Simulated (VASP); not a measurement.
Wanted: the native input for a VASP 6.6.1 run.

- Task: single point
- Functional: r2SCAN
- Potentials or basis: VASP PAW PBE potentials, release 64 (K_sv, Cl)
- Cutoff: 550 eV
- k mesh: 6 × 6 × 6
- Occupations: fermi-dirac, width 0.2 eV
- Spin: no spin polarisation
- Dipole correction: no
- Further INCAR settings: ALGO = Normal; EDIFF = 1e-06; NBANDS = 15

KCl:

```xyz
2
Lattice="3.7708 0.0000 0.0000 0.0000 3.7708 0.0000 0.0000 0.0000 3.7708" Properties=species:S:1:pos:R:3 pbc="T T T"
K     0.0000    0.0000    0.0000
Cl    1.8854    1.8854    1.8854
```

These files were run (other wordings do the same):

POSCAR

```
KCl
1.0
    3.7708086043      0.0000000000      0.0000000000
    0.0000000000      3.7708086043      0.0000000000
    0.0000000000      0.0000000000      3.7708086043
K Cl
1 1
Direct
    0.0000000000      0.0000000000      0.0000000000
    0.5000000000      0.5000000000      0.5000000000
```

INCAR.step1

```
PREC = Accurate
ENCUT = 550
ISMEAR = -1
SIGMA = 0.2
LREAL = False
LASPH = True
NELM = 120
NBANDS = 15
GGA = PE
ALGO = Normal
EDIFF = 1E-5
LWAVE = True
LCHARG = False
GGA_COMPAT = False
```

INCAR.step2

```
PREC = Accurate
ENCUT = 550
EDIFF = 1E-6
ISMEAR = -1
SIGMA = 0.2
LREAL = False
LASPH = True
NELM = 120
ALGO = Normal
ISIF = 2
LWAVE = False
LCHARG = False
METAGGA = R2SCAN
LMIXTAU = True
NBANDS = 15
ISTART = 1
GGA_COMPAT = False
```

KPOINTS

```
regular mesh
0
Gamma
  6 6 6
```

Potentials or basis: VASP PAW PBE potentials, release 64 (K_sv, Cl).

Launch:

```console
$ cat potpaw_PBE.64/K_sv/POTCAR potpaw_PBE.64/Cl/POTCAR > POTCAR
$ cp INCAR.step1 INCAR
$ mpirun -np 1 vasp_std > vasp.out
$ cp INCAR.step2 INCAR
$ mpirun -np 1 vasp_std > vasp.out
```

It gave:

The pressure is 0.0 GPa. The band gap on the k mesh is 5.81 eV (least direct gap 6.03 eV).

Caveat: the PAW data sets were made with another functional, which shifts forces and pressure a little.

Wall time 72 s on 1 thread of AMD EPYC 7R13 Processor (Zen 3), with other jobs on the host, peak memory 0.14 GiB.
